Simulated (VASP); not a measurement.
Bi:

```
Bi
1.0
    -1.98143    1.98143    1.98143
     1.98143   -1.98143    1.98143
     1.98143    1.98143   -1.98143
Bi
1
Direct
  0.00000 0.00000 0.00000
```

This isn't the form of Bi at room conditions, which is rhombohedral.

| Quantity | Value |
| --- | --- |
| Program | VASP 6.6.1 |
| Task | relaxation of cell and atoms |
| Functional | PBEsol |
| Potentials or basis | VASP PAW PBE potentials, release 64 (Bi_d) |
| Cutoff | 500 eV |
| k mesh | 14 × 14 × 14 |
| Occupations | methfessel-paxton, width 0.1 eV |
| Spin | no spin polarisation |

At the start: pressure -2.2 GPa; volume 31.12 Å³/atom.

Q: Where does the relaxation end?

A: Over 3 steps the energy falls by 8.6 meV/atom and the volume is 29.89 Å³/atom (-3.9 %); space group Im-3m (No. 229, to 0.1 Å) before and after.

The path:
```
step  energy change (eV)  largest force (eV/Å)  pressure (GPa)  volume (Å³)
   1              0.0000                0.0000           -2.18        31.12
   2             -0.0060                0.0000            1.34        29.25
   3             -0.0086                0.0000           -0.01        29.89
```

Final structure:
```cif
data_structure
_symmetry_space_group_name_H-M 'P 1'
_symmetry_Int_Tables_number 1
_cell_length_a 3.3863
_cell_length_b 3.3863
_cell_length_c 3.3863
_cell_angle_alpha 109.471
_cell_angle_beta 109.471
_cell_angle_gamma 109.471
_cell_volume 29.89
loop_
_atom_site_label
_atom_site_type_symbol
_atom_site_fract_x
_atom_site_fract_y
_atom_site_fract_z
_atom_site_occupancy
Bi1 Bi 0.00000 0.00000 0.00000 1
```

Caveat: the PAW data sets were made with another functional, which shifts forces and pressure a little.

Cost: the PBEsol cell relaxation behind this took 67 s of wall time on one MPI rank of Intel Xeon 8481C. The command was `mpirun -np 1 vasp_std > vasp.out`. The host was shared with other jobs.
